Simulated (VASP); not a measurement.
Set up this calculation in VASP 6.6.1, as the native input.

| Item | Value |
| --- | --- |
| Task | single point |
| Functional | BLYP |
| Potentials or basis | VASP PAW PBE potentials, release 64 (Fe) |
| Cutoff | 520 eV |
| k mesh | 17 × 17 × 17 |
| Occupations | fermi-dirac, width 0.1 eV |
| Spin | no spin polarisation |
| Dipole correction | no |
| Further INCAR settings | ALGO = Normal; EDIFF = 1e-06; NBANDS = 10 |

The structure of Fe lies in POSCAR:

```
Fe
1.0
    0.0000000000      1.8157934003      1.8157934003
    1.8157934003      0.0000000000      1.8157934003
    1.8157934003      1.8157934003      0.0000000000
Fe
1
Direct
    0.0000000000      0.0000000000      0.0000000000
```

This cell differs from its parent crystal: volume scaled by 1.12.

The input as run:

INCAR

```
PREC = Accurate ; ENCUT = 520
EDIFF = 1E-6 ; ISMEAR = -1
SIGMA = 0.1 ; LREAL = F
LASPH = T ; NELM = 100
ALGO = Normal ; ISIF = 2
LWAVE = F ; LCHARG = F
GGA = B5 ; ALDAX = 1.0
AGGAX = 1.0 ; AGGAC = 1.0
ALDAC = 0.0 ; NBANDS = 10
```

KPOINTS

```
regular mesh
0
Gamma
  17 17 17
```

Potentials or basis: VASP PAW PBE potentials, release 64 (Fe).

Command:

```bash
$ cat potpaw_PBE.64/Fe/POTCAR > POTCAR
$ mpirun -np 1 vasp_std > vasp.out
```

Results of the run:

```yaml
Pressure: -21.4 GPa
Band_gap_on_the_k_mesh: zero (band 4 reaches 6.62 eV, above the bottom of band 5 at 5.04 eV)
```

Caveat: the PAW data sets were made with another functional, which shifts forces and pressure a little; the run has no spin polarisation.

Run time: 33 s on 1 thread of AMD EPYC 7R43 64-Core Processor (Zen 3), with other jobs on the host, peak memory 0.1 GiB.
